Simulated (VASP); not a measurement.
Input of a VASP 6.6.1 run:

File INCAR:

```
SYSTEM = MgS
PREC     = Accurate       ! precision mode
ENCUT    = 600            ! plane-wave cutoff, eV
EDIFF    = 1E-6           ! SCF threshold, eV
ISMEAR   = 0              ! smearing method
SIGMA    = 0.01           ! smearing width, eV
LREAL    = .FALSE.        ! projectors in reciprocal space
LASPH    = .TRUE.         ! aspherical terms in the spheres
NELM     = 120            ! most SCF steps
ALGO     = Normal         ! electronic algorithm
ISIF     = 2              ! what is computed and relaxed
LWAVE    = .FALSE.        ! write WAVECAR
LCHARG   = .TRUE.         ! write CHGCAR
GGA      = PE             ! functional
LELF     = .TRUE.         ! ELF
LVHAR    = .TRUE.       
NBANDS   = 11             ! bands
GGA_COMPAT= .FALSE.
```

The input KPOINTS:

```
Automatic mesh
0
Gamma
  1 1 1
  0.5 0.5 0.5
```

The input POSCAR:

```
MgS
1.0
    0.0000000000      2.6306010800      2.6306010800
    2.6306010800      0.0000000000      2.6306010800
    2.6306010800      2.6306010800      0.0000000000
Mg S
1 1
Direct
    0.0000000000      0.0000000000      0.0000000000
    0.5250000000      0.5000000000      0.4850000000
```

Potentials or basis: VASP PAW PBE potentials, release 64 (Mg, S).

The run is started by

```sh
$ cat potpaw_PBE.64/Mg/POTCAR potpaw_PBE.64/S/POTCAR > POTCAR
$ mpirun -np 1 vasp_std > vasp.out
```

Predict the band gap on the k mesh.

4.87 eV, indirect (the least direct gap lies 1.3 meV higher).

What does it give for the largest force?

0.135 eV/Å.

Estimate the pressure.

4.2 GPa.

Forces on the atoms (eV/Å):
```
Mg  -0.064  0.042  0.111
S    0.064 -0.042 -0.111
```

Caveat: the k points lie up to 2.07 Å⁻¹ apart. A k mesh can miss the band edges.

Time and hardware: the PBE single point behind this (2 atoms in its input) took 6 s on one MPI rank of Intel Xeon Platinum 8259CL (Skylake/Cascade Lake). The host was shared with other jobs.
